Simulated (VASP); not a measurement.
## ZnClF: single point with PBE

ZnClF, a slab with vacuum:

```
Zn F Cl
1.0
     3.40236    0.00000    0.00000
    -1.70118    2.94653    0.00000
     0.00000    0.00000   28.34942
Zn F Cl
1 1 1
Direct
  0.00000 0.00000 0.32340
  0.33333 0.66667 0.35564
  0.66667 0.33333 0.27336
```

```
Program                : VASP 6.6.1
Task                   : single point
Functional             : PBE
Potentials or basis    : VASP PAW PBE potentials, release 64 (Zn, F, Cl)
Cutoff                 : 520 eV
k mesh                 : 12 × 12 × 1
Occupations            : fermi-dirac, width 0.02 eV
Spin                   : no spin polarisation
Dipole correction      : yes
Further INCAR settings : ALGO = Normal; EDIFF = 1e-06; NBANDS = 20
```

```yaml
Largest_force: 0.028 eV/Å
Band_gap_on_the_k_mesh: 3.50 eV, direct
```

Forces on the atoms (eV/Å):
```
Zn   0.000  0.000 -0.006
F    0.000  0.000  0.028
Cl   0.000  0.000 -0.022
```

Levels at points of the mesh, in eV from the valence-band top:
```tsv
k point	band 9	band 10	band 11	band 12	band 13	band 14	band 15	band 16	band 17	band 18
(0.00, 0.00, 0.00)	-2.14	-2.14	-1.71	0.00	0.00	3.50	6.72	7.41	7.59	7.70
(0.50, 0.00, 0.00)	-3.66	-2.89	-2.24	-0.91	-0.45	5.18	7.78	9.23	10.17	11.22
```

It took 3.6 min on 1 thread of Intel(R) Xeon(R) Platinum 8259CL CPU @ 2.50GHz (Skylake/Cascade Lake) (shared host), peak memory 0.44 GiB.
